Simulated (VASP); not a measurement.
# Hf3Ta2O (Fmmm) in VASP: notebook

Hf3Ta2O is run at these levels: PBE; tasks: single point.

Program: VASP 6.6.1. These are calculated values, not measurements. Logs are shortened: lines on timing, memory, paths and dates and some standing lists are left out, and cuts for length are marked.

### Step 1. The cell of the first run

Symmetry: Fmmm, No. 69, orthorhombic system. The conventional cell has a = 6.342 Å, b = 7.981 Å, c = 9.710 Å, α = 90.00°, β = 90.00°, γ = 90.00°. Hf (site symmetry 2/m) has 4 Hf at 2.90 to 3.17 Å and 2 O at 2.90 Å and 4 Ta at 3.14 Å within 3.8 Å. Hf (site symmetry mmm) has 4 Ta at 2.55 Å and 4 Hf at 2.90 Å and 2 O at 3.17 Å within 3.4 Å. Ta (site symmetry 2/m) has 6 Hf at 2.55 to 3.14 Å and 2 O at 2.55 Å and 2 Ta at 3.17 Å within 3.4 Å. Within 3.4 Å of O (site symmetry mmm) lie 4 Ta at 2.55 Å and 6 Hf at 2.90 to 3.17 Å.

The cell was generated, and may not be a known phase.

### Step 2. Single point, PBE, collinear spin

Input file INCAR:

```
ALGO = Normal ; EDIFF = 1E-6
ENCUT = 520 ; GGA = PE
ISIF = 2 ; ISMEAR = 0
ISPIN = 2 ; LASPH = T
LCHARG = F ; LMAXMIX = 4
LORBIT = 11 ; LREAL = F
LWAVE = F ; MAGMOM = 0 0 0 1 1 0
NBANDS = 42 ; NELM = 150
PREC = Accurate ; SIGMA = 0.1
```

Input file KPOINTS:

```
k-points
0
Gamma
  4 4 4
```

Input file POSCAR:

```
Hf3Ta2O
1.0
    0.0000000000      3.9906770500      4.8551199800
    3.1711874100      0.0000000000      4.8551199800
    3.1711874100      3.9906770500      0.0000000000
Hf Ta O
3 2 1
Direct
    0.5000000000      0.0000000000      0.5000000000
    0.0000000000      0.5000000000      0.0000000000
    0.5000000000      0.5000000000      0.5000000000
    0.5000000000      0.5000000000      0.0000000000
    0.0000000000      0.0000000000      0.5000000000
    0.0000000000      0.0000000000      0.0000000000
```

Potentials or basis: VASP PAW PBE potentials, release 64 (Hf_pv, Ta_pv, O).

Started as:

```sh
$ cat potpaw_PBE.64/Hf_pv/POTCAR potpaw_PBE.64/Ta_pv/POTCAR potpaw_PBE.64/O/POTCAR > POTCAR
$ mpirun -np 1 vasp_std > vasp.out
```

OUTCAR:

```text
EDIFF = 1E-6
   ENCUT = 520
   GGA = PE
   ISIF = 2
   ISMEAR = 0
   ISPIN = 2
   LASPH = T
   LORBIT = 11
   LREAL = F
   NELM = 150
   PREC = Accurate

 ion  position               nearest neighbor table
   1  0.500  0.000  0.500-   3 2.90   6 2.90   3 2.90   6 2.90   4 3.14   4 3.14   5 3.14   5 3.14
                             2 3.17   2 3.17
   2  0.000  0.500  0.000-   6 2.90   3 2.90   6 2.90   3 2.90   5 3.14   4 3.14   5 3.14   4 3.14
                             1 3.17   1 3.17
   3  0.500  0.500  0.500-   4 2.55   4 2.55   5 2.55   5 2.55   1 2.90   2 2.90   2 2.90   1 2.90

   4  0.500  0.500  0.000-   3 2.55   3 2.55   6 2.55   6 2.55   1 3.14   1 3.14   2 3.14   2 3.14
                             5 3.17   5 3.17
   5  0.000  0.000  0.500-   6 2.55   6 2.55   3 2.55   3 2.55   2 3.14   2 3.14   1 3.14   1 3.14
                             4 3.17   4 3.17
   6  0.000  0.000  0.000-   5 2.55   5 2.55   4 2.55   4 2.55   2 2.90   1 2.90   1 2.90   2 2.90

  LATTYP: Found a face centered orthorhombic cell.
 ALAT       =     6.3423748200
 B/A-ratio  =     1.2584172848
 C/A-ratio  =     1.5310101083

  Lattice vectors:

 A1 = (   0.0000000000,   3.9906770500,   4.8551199800)
 A2 = (   3.1711874100,   0.0000000000,   4.8551199800)
 A3 = (   3.1711874100,   3.9906770500,   0.0000000000)

Analysis of symmetry for initial positions (statically):
=====================================================================
 Subroutine PRICEL returns:
 Original cell was already a primitive cell.

 Routine SETGRP: Setting up the symmetry group for a
 face centered orthorhombic supercell.

 Subroutine GETGRP returns: Found  8 space group operations
 (whereof  8 operations were pure point group operations)
 out of a pool of  8 trial point group operations.

The static configuration has the point symmetry D_2h.

Analysis of symmetry for dynamics (positions and initial velocities):
=====================================================================
 Subroutine PRICEL returns:
 Original cell was already a primitive cell.

 Routine SETGRP: Setting up the symmetry group for a
 face centered orthorhombic supercell.

 Subroutine GETGRP returns: Found  8 space group operations
 (whereof  8 operations were pure point group operations)
 out of a pool of  8 trial point group operations.

The dynamic configuration has the point symmetry D_2h.

Analysis of structural, dynamic, and magnetic symmetry:
=====================================================================
 Subroutine PRICEL returns:
 Original cell was already a primitive cell.

 Routine SETGRP: Setting up the symmetry group for a
 face centered orthorhombic supercell.

 Subroutine GETGRP returns: Found  8 space group operations
 (whereof  8 operations were pure point group operations)
 out of a pool of  8 trial point group operations.

The overall configuration has the point symmetry D_2h.

 Subroutine INISYM returns: Found  8 space group operations
 (whereof  8 operations are pure point group operations),
 and found     1 'primitive' translations

----------------------------------------------------------------------------------------

                                     Primitive cell

  volume of cell :     122.8849

  direct lattice vectors                    reciprocal lattice vectors
     0.000000000  3.990677050  4.855119980    -0.157669647  0.125292023  0.102984067
     3.171187410  0.000000000  4.855119980     0.157669647 -0.125292023  0.102984067
     3.171187410  3.990677050  0.000000000     0.157669647  0.125292023 -0.102984067

  length of vectors
     6.284719034  5.799018849  5.097247581     0.226193560  0.226193560  0.226193560

  position of ions in fractional coordinates (direct lattice)
     0.500000000  1.000000000  0.500000000
     0.000000000  0.500000000  0.000000000
     0.500000000  0.500000000  0.500000000
     0.500000000  0.500000000  0.000000000
     0.000000000  1.000000000  0.500000000
     0.000000000  0.000000000  0.000000000

  ion indices of the primitive-cell ions
   primitive index   ion index
                 1           1
                 2           2
                 3           3
[... 48 lines left out ...]
 -0.250000  0.250000  0.500000      2.000000
  0.000000  0.500000  0.500000      1.000000
   k-points           NKPTS =     18   k-points in BZ     NKDIM =     18   number of bands    NBANDS=     42
   number of dos      NEDOS =    301   number of ions     NIONS =      6
   total plane-waves  NPLWV =  92160
   dimension x,y,z NGX =    48 NGY =   48 NGZ =   40
   dimension x,y,z NGXF=    96 NGYF=   96 NGZF=   80
   ions per type =               3   2   1
   NGX,Y,Z   is equivalent  to a cutoff of  12.70, 13.76, 13.05 a.u.
   NGXF,Y,Z  is equivalent  to a cutoff of  25.39, 27.52, 26.09 a.u.
 SYSTEM =  unknown system
   PREC   = accura    normal or accurate (medium, high low for compatibility)
   ISTART =      0    job   : 0-new  1-cont  2-samecut
   ICHARG =      2    charge: 1-file 2-atom 10-const
   ISPIN  =      2    spin polarized calculation?
   LNONCOLLINEAR =      F non collinear calculations
   LSORBIT =      F    spin-orbit coupling
   LASPH  =      T    aspherical Exc in radial PAW
   ENCUT  =  520.0 eV  38.22 Ry    6.18 a.u.  11.69 10.78  9.48*2*pi/ulx,y,z
   NELM   =    150;   NELMIN=  2; NELMDL= -5     # of ELM steps
   EDIFF  = 0.1E-05   stopping-criterion for ELM
   LREAL  =      F    real-space projection
   EDIFFG = 0.1E-04   stopping-criterion for IOM
   NSW    =      0    number of steps for IOM
   IBRION =     -1    ionic relax: 0-MD 1-quasi-New 2-CG
   NFREE  =      0    steps in history (QN), initial steepest desc. (CG)
   ISIF   =      2    stress and relaxation
   ISYM   =      2    0-nonsym 1-usesym 2-fastsym
   POTIM  = 0.5000    time-step for ionic-motion
   TEBEG  =    0.0;   TEEND  =   0.0 temperature during run
   PSTRESS=    0.0 pullay stress
   NELECT =      58.0000    total number of electrons
   NUPDOWN=      -1.0000    fix difference up-down
   EMIN   =  10.00;   EMAX   =-10.00  energy-range for DOS
   EFERMI =   0.00;   METHOD = LEGACY
   ISMEAR =     0;   SIGMA  =   0.10  broadening in eV -4-tet -1-fermi 0-gaus
   EFERMI_NEDOS =   21; number of points for ismear=-14 and -15
   IALGO  =     38    algorithm
   IMIX   =      4    mixing-type and parameters
     AMIX     =   0.40;   BMIX     =  1.00
     AMIX_MAG =   1.60;   BMIX_MAG =  1.00
  volume/ion in A,a.u.               =      20.48       138.21
  Fermi-wavevector in a.u.,A,eV,Ry     =   1.274632  2.408704 22.105191  1.624686
  Thomas-Fermi vector in A             =   2.407389
   LORBIT       =     11    0 simple, 1 ext, 2 COOP (PROOUT), +10 PAW based schemes
   GGA     = PE    functional components
   LHFCALC =     F    Hartree Fock is set to
   AEXX    =    0.0000 exact exchange contribution
   IVDW    =     0    specifies the selected vdW correction
   LEPSILON=     F    determine dielectric tensor
   LRPA    =     F    only Hartree local field effects (RPA)
 spin polarized calculation
 Gauss-broadening in eV      SIGMA  =   0.10
  energy-cutoff  :      520.00
  volume of cell :      122.88
 maximum number of plane-waves:      3331
 NGX is ok and might be reduce to    48

 number of electron      58.0000009 magnetization       0.0032441

 number of electron      58.0000009 magnetization      -0.0005884

 Free energy of the ion-electron system (eV)
  ---------------------------------------------------
  ext. energy  EPLUGINS =         0.00000000
  ---------------------------------------------------
  free energy    TOTEN  =       -54.18689202 eV

  energy without entropy =      -54.15618772  energy(sigma->0) =      -54.17153987

 E-fermi :   4.4342     XC(G=0): -11.0972

 val. band max:        4.4028944365   @ k =  -0.2500   0.5000   0.2500
 cond. band min:       4.4346613320   @ k =   0.0000   0.2500   0.2500
 fundamental gap:      0.0317668955
 Fermi energy:         4.4342459933

 spin component 1

 k-point     1 :       0.0000    0.0000    0.0000
  band No.  band energies     occupation
      1     -30.5515      1.00000
      2     -30.4001      1.00000
      3     -30.3925      1.00000
      4     -30.1671      1.00000
      5     -30.0732      1.00000
      6     -30.0323      1.00000
[... 781 lines left out ...]
     40       7.8557      0.00000
     41       7.9958      0.00000
 Fermi energy:         4.4342459933

 spin component 2

 k-point     1 :       0.0000    0.0000    0.0000
  band No.  band energies     occupation
      1     -30.5516      1.00000
      2     -30.4002      1.00000
      3     -30.3925      1.00000
      4     -30.1673      1.00000
      5     -30.0732      1.00000
      6     -30.0324      1.00000
[... 781 lines left out ...]
     40       7.8557      0.00000
     41       7.9965      0.00000
 [bands above 41 left out]

------------------------ aborting loop because EDIFF is reached ----------------------------------------

  FORCE on cell =-STRESS in cart. coord.  units (eV):
  Direction    XX          YY          ZZ          XY          YZ          ZX
  --------------------------------------------------------------------------------------
  -------------------------------------------------------------------------------------
  Total        2.0147378     -2.5011737     -0.9024721      0.0000000      0.0000000      0.0000000
  in kB       26.2682213    -32.6103889    -11.7664624      0.0000000      0.0000000      0.0000000
  external PRESSURE =      -6.0362100 kB  Pullay stress =       0.0000000 kB

 VOLUME and BASIS-vectors are now :
 -----------------------------------------------------------------------------
  energy-cutoff  :      520.00
  volume of cell :      122.88
      direct lattice vectors                 reciprocal lattice vectors
     0.000000000  3.990677050  4.855119980    -0.157669647  0.125292023  0.102984067
     3.171187410  0.000000000  4.855119980     0.157669647 -0.125292023  0.102984067
     3.171187410  3.990677050  0.000000000     0.157669647  0.125292023 -0.102984067

 POSITION                                       TOTAL-FORCE (eV/Angst)
 -----------------------------------------------------------------------------------
      1.58559      3.99068      2.42756         0.000000      0.000000     -0.000000
      1.58559      0.00000      2.42756         0.000000      0.000000     -0.000000
      3.17119      3.99068      4.85512        -0.000000     -0.000000     -0.000000
      1.58559      1.99534      4.85512         0.000000     -0.000000      0.000000
      1.58559      1.99534      0.00000        -0.000000      0.000000     -0.000000
      0.00000      0.00000      0.00000         0.000000     -0.000000     -0.000000
 -----------------------------------------------------------------------------------
    total drift:                               -0.000000     -0.000000      0.000000

  FREE ENERGIE OF THE ION-ELECTRON SYSTEM (eV)
  ---------------------------------------------------
  free  energy   TOTEN  =       -54.1868920155 eV

  energy  without entropy=      -54.1561877231  energy(sigma->0) =      -54.17153987

 total charge

# of ion       s       p       d       tot
------------------------------------------
    1        0.378   6.271   1.510   8.159
    2        0.378   6.271   1.510   8.159
    3        0.507   6.408   2.278   9.193
    4        0.386   6.068   2.423   8.878
    5        0.386   6.068   2.423   8.878
    6        1.599   3.220   0.000   4.818
--------------------------------------------------
tot          3.633  34.307  10.143  48.083

 magnetization (x)

# of ion       s       p       d       tot
------------------------------------------
    1        0.000   0.000   0.000   0.000
    2        0.000   0.000   0.000   0.000
    3       -0.000  -0.000   0.000  -0.000
    4       -0.000  -0.000  -0.000  -0.000
    5       -0.000  -0.000  -0.000  -0.000
    6       -0.000  -0.000   0.000  -0.000
--------------------------------------------------
tot         -0.000  -0.000  -0.000  -0.000
```

It took 3.5 min on 1 thread of Intel Xeon Platinum 8488C (Sapphire Rapids), shared host; peak memory 0.44 GiB.

What came out:

* Free energy: -54.1869 eV
* Pressure: -0.6 GPa
* Band gap on the k mesh: zero (filled and empty bands overlap)
* Net moment: 0.00 μB per cell
* Valence electrons inside the program's atomic spheres: Hf 8.16, 9.19 (each value once); Ta 8.88; O 4.82

Levels at points of the mesh, in eV from the Fermi level:
Spin up:
| k point | band 25 | band 26 | band 27 | band 28 | band 29 | band 30 | band 31 | band 32 | band 33 | band 34 |
| --- | --- | --- | --- | --- | --- | --- | --- | --- | --- | --- |
| (0.00, 0.00, 0.00) | -3.14 | -1.95 | -1.82 | -0.76 | -0.53 | 0.44 | 0.96 | 1.79 | 1.95 | 2.16 |
| (0.50, 0.00, 0.00) | -1.14 | -1.09 | -1.01 | -0.50 | -0.34 | 0.27 | 0.27 | 0.70 | 0.79 | 1.22 |
| (0.50, 0.50, 0.00) | -1.55 | -1.07 | -0.78 | -0.67 | -0.47 | -0.20 | 0.15 | 0.53 | 0.79 | 1.00 |
| (0.50, 0.00, 0.50) | -1.43 | -1.08 | -0.80 | -0.03 | 0.19 | 0.53 | 0.57 | 0.60 | 0.60 | 0.96 |
| (0.00, 0.50, 0.50) | -1.38 | -1.13 | -1.01 | 0.04 | 0.11 | 0.15 | 0.62 | 0.91 | 1.53 | 1.66 |
Spin down:
```
           k point  band 25  band 26  band 27  band 28  band 29  band 30  band 31  band 32  band 33  band 34
(0.00, 0.00, 0.00)    -3.14    -1.95    -1.82    -0.76    -0.53     0.44     0.96     1.79     1.95     2.16
(0.50, 0.00, 0.00)    -1.14    -1.09    -1.01    -0.50    -0.34     0.27     0.27     0.70     0.79     1.22
(0.50, 0.50, 0.00)    -1.55    -1.07    -0.78    -0.67    -0.47    -0.20     0.15     0.53     0.79     1.00
(0.50, 0.00, 0.50)    -1.43    -1.08    -0.80    -0.03     0.19     0.53     0.57     0.60     0.60     0.96
(0.00, 0.50, 0.50)    -1.38    -1.13    -1.01     0.04     0.11     0.15     0.62     0.91     1.53     1.66
```

Caveat: the stress differs along the axes, from -3 to 3 GPa; spin-orbit coupling is left out, which moves the levels of the heavy elements.

### Step 3. Single point, PBE, collinear spin

Input file INCAR:

```
PREC = Accurate
ENCUT = 520
EDIFF = 1E-7
ISMEAR = 0
SIGMA = 0.1
LREAL = F
LASPH = T
NELM = 150
ALGO = Normal
ISIF = 2
LWAVE = F
LCHARG = F
ISPIN = 2
MAGMOM = 0 0 0 1 1 0
LORBIT = 11
LMAXMIX = 4
GGA = PE
NBANDS = 42
```

Input file KPOINTS:

```
regular mesh
0
Gamma
  4 4 4
```

POSCAR, as its differences from that of step 2:

```diff
@@ -2,5 +2,5 @@
 1.0
-    0.0000000000      3.9906770500      4.8551199800
-    3.1711874100      0.0000000000      4.8551199800
-    3.1711874100      3.9906770500      0.0000000000
+    0.0000000000      3.7301836254      4.8270637860
+    3.4174744911      0.0000000000      4.8270637860
+    3.4174744911      3.7301836254      0.0000000000
 Hf Ta O
```

Potentials or basis: VASP PAW PBE potentials, release 64 (Hf_pv, Ta_pv, O).

Started as:

```sh
$ cat potpaw_PBE.64/Hf_pv/POTCAR potpaw_PBE.64/Ta_pv/POTCAR potpaw_PBE.64/O/POTCAR > POTCAR
$ mpirun -np 1 vasp_std > vasp.out
```

Wall time 4.1 min (1 thread of Intel Xeon Platinum 8488C (Sapphire Rapids), shared host); peak memory 0.43 GiB.

Results (log left out):

```
Free energy                                           : -54.3603 eV
Pressure                                              : -0.1 GPa
Band gap on the k mesh                                : zero (filled and empty bands overlap)
Net moment                                            : 0.00 μB per cell
Valence electrons inside the program's atomic spheres : Hf 8.15, 9.21 (each value once); Ta 8.91; O 4.83
```

Stress tensor (GPa, compression positive):
```
 0.02  0.00  0.00
 0.00 -0.04  0.00
 0.00  0.00 -0.36
```

Levels at points of the mesh, in eV from the Fermi level:
Spin up:
```tsv
k point	band 27	band 28	band 29	band 30	band 31	band 32
(0.00, 0.00, 0.00)	-1.60	-1.39	-0.30	0.01	1.16	1.99
(0.50, 0.00, 0.00)	-1.11	-0.53	-0.43	0.13	0.22	0.51
(0.50, 0.50, 0.00)	-0.80	-0.72	-0.45	0.20	0.46	0.51
(0.50, 0.00, 0.50)	-0.44	-0.43	-0.42	0.55	0.68	0.80
(0.00, 0.50, 0.50)	-0.78	-0.75	-0.07	0.31	0.59	0.81
```
Spin down:
```tsv
k point	band 26	band 27	band 28	band 29	band 30	band 31	band 32	band 33
(0.00, 0.00, 0.00)	-1.74	-1.60	-1.39	-0.30	0.01	1.16	1.99	2.15
(0.50, 0.00, 0.00)	-1.13	-1.11	-0.53	-0.43	0.13	0.22	0.51	0.73
(0.50, 0.50, 0.00)	-1.00	-0.80	-0.72	-0.45	0.20	0.46	0.51	0.52
(0.50, 0.00, 0.50)	-0.71	-0.44	-0.43	-0.42	0.55	0.68	0.80	0.88
(0.00, 0.50, 0.50)	-0.96	-0.78	-0.75	-0.07	0.31	0.59	0.81	1.22
```

Caveat: spin-orbit coupling is left out, which moves the levels of the heavy elements.

The gap in the log of VASP goes by the Fermi energy; the results here count the filled bands.